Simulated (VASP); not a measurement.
Set up this calculation in VASP 6.6.1, as the native input.

```yaml
Task: single point
Functional: r2SCAN
Potentials_or_basis: VASP PAW PBE potentials, release 64 (O, Hf_pv, Cr_pv, W_sv)
Cutoff: 520 eV
k_mesh: 5 × 5 × 5
Occupations: fermi-dirac, width 0.0509 eV
Spin: no spin polarisation
Dipole_correction: no
Further_INCAR_settings: ALGO = Normal; EDIFF = 1e-06; NBANDS = 52
```

The system is Hf2CrWO6.

```
O Hf Cr W
1.0
     0.00000    5.10486    0.00000
     5.10486    0.00000    0.00000
     2.55243    2.55243   -3.95693
O Hf Cr W
6 2 1 1
Direct
  0.22610 0.22610 0.54780
  0.77390 0.77390 0.45220
  0.28720 0.20700 0.00000
  0.20700 0.71280 0.00000
  0.71280 0.79300 0.00000
  0.79300 0.28720 0.00000
  0.75000 0.25000 0.50000
  0.25000 0.75000 0.50000
  0.50000 0.50000 0.00000
  0.00000 0.00000 0.00000
```

The input as run:

POSCAR

```
Hf2CrWO6
1.0
    0.0000000000      5.1048630900      0.0000000000
    5.1048630900      0.0000000000      0.0000000000
    2.5524315500      2.5524315500     -3.9569309000
O Hf Cr W
6 2 1 1
Direct
    0.2261000000      0.2261000000      0.5478000000
    0.7739000000      0.7739000000      0.4522000000
    0.2872000000      0.2070000000      0.0000000000
    0.2070000000      0.7128000000      0.0000000000
    0.7128000000      0.7930000000      0.0000000000
    0.7930000000      0.2872000000      0.0000000000
    0.7500000000      0.2500000000      0.5000000000
    0.2500000000      0.7500000000      0.5000000000
    0.5000000000      0.5000000000      0.0000000000
    0.0000000000      0.0000000000      0.0000000000
```

INCAR.step1

```
SYSTEM = Hf2CrWO6
PREC = Accurate
ENCUT = 520
ISMEAR = -1
SIGMA = 0.0509
LREAL = .False.
LASPH = .True.
NELM = 100
NBANDS = 52
GGA = PE
ALGO = Normal
EDIFF = 1E-4
LWAVE = .True.
LCHARG = .False.
```

INCAR.step2

```
SYSTEM = Hf2CrWO6
PREC = Accurate
ENCUT = 520
EDIFF = 1E-6
ISMEAR = -1
SIGMA = 0.0509
LREAL = .False.
LASPH = .True.
NELM = 100
ALGO = Normal
ISIF = 2
LWAVE = .False.
LCHARG = .False.
METAGGA = R2SCAN
LMIXTAU = .True.
NBANDS = 52
ISTART = 1
```

KPOINTS

```
Automatic mesh
0
Gamma
  5 5 5
  0 0 0
```

Potentials or basis: VASP PAW PBE potentials, release 64 (O, Hf_pv, Cr_pv, W_sv).

Launch:

```console
$ cat potpaw_PBE.64/O/POTCAR potpaw_PBE.64/Hf_pv/POTCAR potpaw_PBE.64/Cr_pv/POTCAR potpaw_PBE.64/W_sv/POTCAR > POTCAR
$ cp INCAR.step1 INCAR
$ mpirun -np 1 vasp_std > vasp.out
$ cp INCAR.step2 INCAR
$ mpirun -np 1 vasp_std > vasp.out
```

It gave:

```
Pressure               : 34.5 GPa
Largest force          : 8.612 eV/Å
Band gap on the k mesh : zero (bands 41 and 42 overlap by 1.12 eV)
```

Caveat: the cell stands under pressure; the PAW data sets were made with another functional, which shifts forces and pressure a little; spin-orbit coupling is left out, which moves the levels of the heavy elements; the run has no spin polarisation; semilocal functionals often make such compounds metallic where correlation or magnetic order opens a gap, which also shifts bond lengths.

Run time: 9.7 min on 1 thread of Intel(R) Xeon(R) Platinum 8259CL CPU @ 2.50GHz (Skylake/Cascade Lake), on a shared host, peak memory 0.32 GiB.
